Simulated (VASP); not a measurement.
Wanted: the native input for a VASP 6.6.1 run.

| Property | Result |
| --- | --- |
| Task | single point |
| Functional | r2SCAN |
| Potentials or basis | VASP PAW PBE potentials, release 64 (Nb_sv, As) |
| Cutoff | 520 eV |
| k mesh | 12 × 12 × 6 |
| Occupations | gaussian, width 0.1 eV |
| Spin | collinear spin |
| Starting moments | [1.0, -1.0, 0.0, 0.0] μB |
| Dipole correction | no |
| Further INCAR settings | ALGO = Normal; EDIFF = 1e-06; NBANDS = 30 |

The system is NbAs.

```
Nb As
1.0
     0.00000    2.71628    2.71628
     2.71628    0.00000    2.71628
     5.43256    5.43256    0.00000
Nb As
2 2
Direct
  0.00000 0.00000 0.00000
  0.00000 0.00000 0.50000
  0.25000 0.25000 0.12500
  0.25000 0.25000 0.62500
```

The input as run:

POSCAR

```
NbAs
1.0
    0.0000000000      2.7162797754      2.7162797754
    2.7162797754      0.0000000000      2.7162797754
    5.4325595508      5.4325595508      0.0000000000
Nb As
2 2
Direct
    1.0000000000      0.0000000000      0.0000000000
    1.0000000000      0.0000000000      0.5000000000
    0.2500000000      0.2500000000      0.1250000000
    0.2500000000      0.2500000000      0.6250000000
```

INCAR.step1

```
PREC = Accurate ; ENCUT = 520
ISMEAR = 0 ; SIGMA = 0.1
LREAL = False ; LASPH = True
NELM = 150 ; ISPIN = 2
MAGMOM = 1 -1 0 0 ; LMAXMIX = 4
NBANDS = 30 ; GGA = PE
ALGO = Normal ; EDIFF = 1E-4
LWAVE = True ; LCHARG = False
```

INCAR.step2

```
PREC = Accurate ; ENCUT = 520
EDIFF = 1E-6 ; ISMEAR = 0
SIGMA = 0.1 ; LREAL = False
LASPH = True ; NELM = 150
ALGO = Normal ; ISIF = 2
LWAVE = False ; LCHARG = False
ISPIN = 2 ; MAGMOM = 1 -1 0 0
LORBIT = 11 ; LMAXMIX = 4
METAGGA = R2SCAN ; LMIXTAU = True
NBANDS = 30 ; ISTART = 1
```

KPOINTS

```
Automatic mesh
0
Gamma
  12 12 6
```

Potentials or basis: VASP PAW PBE potentials, release 64 (Nb_sv, As).

Launch:

```console
$ cat potpaw_PBE.64/Nb_sv/POTCAR potpaw_PBE.64/As/POTCAR > POTCAR
$ cp INCAR.step1 INCAR
$ mpirun -np 1 vasp_std > vasp.out
$ cp INCAR.step2 INCAR
$ mpirun -np 1 vasp_std > vasp.out
```

Results of the run:

```json
{"Pressure": "28.0 GPa", "Band gap on the k mesh": "zero (filled and empty bands overlap)", "Net moment": "0.00 μB per cell", "Valence electrons inside the program's atomic spheres": "Nb 10.88; As 3.19"}
```

Caveat: the cell stands under pressure; the PAW data sets were made with another functional, which shifts forces and pressure a little.

Run time: 76 min on 1 thread of Oxide Virtual Turin-like Processor, with other jobs on the host, peak memory 0.49 GiB.
